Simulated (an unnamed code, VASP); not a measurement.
One calculation of Hf3N2, two programs

```
Hf N
1.0
     1.56391    1.04245    7.72667
    -1.63396    1.04406    7.74093
    -0.03363   -1.67746    7.68509
Hf N
3 2
Direct
  0.77294 0.78308 0.78622
  0.17706 0.19140 0.28505
  0.97053 0.02696 0.00559
  0.61584 0.60754 0.60334
  0.36223 0.40191 0.41166
```

Change from the starting cell: ecut displaced: 600 eV.

Alike in both runs: task single point; functional PBEsol; k mesh 10 × 10 × 10; occupations gaussian, width 0.1 eV; no spin polarisation.

|  | VASP | unnamed code |
| --- | --- | --- |
| version | VASP 6.6.1 | unnamed code |
| potentials or method | VASP PAW PBE potentials, release 64 (Hf_pv, N) | scalar-relativistic, plane waves, PAW |
| plane-wave cutoff (eV) | 520 | 600 |
| valence electrons in the cell | 40 | 88 |

The unnamed code gave:

```
gap on the k mesh at the Fermi level (eV)                     : none
pressure (GPa)                                                : 3.2
traceless stress, the component that is largest in VASP (GPa) : -4.78
rms of the force components (eV/Å)                            : 0.626
```

Q: Estimate VASP's values.

A: gap on the k mesh at the Fermi level (eV): none; pressure (GPa): 1.9; traceless stress, the component that is largest in VASP (GPa): -4.82; rms of the force components (eV/Å): 0.643.

VASP's potentials were made for PBE, not for PBEsol. Atom by atom the forces differ by 0.028 eV/Å (rms over components). A gap of «none» marks a metal or a gap that the smearing closes. VASP's potentials hold 40 valence electrons a cell and the unnamed code's 88, so a difference there can come from the potentials and not from the codes.

Spin-orbit coupling is off throughout.

How long it took:

- unnamed code: 123 s of wall time on 1 thread of an Intel Xeon 6975P-C (Granite Rapids), started by `dft run input.yaml --threads 1 --pin off --max-ram 2560MiB --backend cpu --events-out ev --progress --plain --runs-dir out`.

Each run was timed once on a host shared with other jobs, which can slow it. A time includes anything else that the run computed. The unnamed code was a development build.
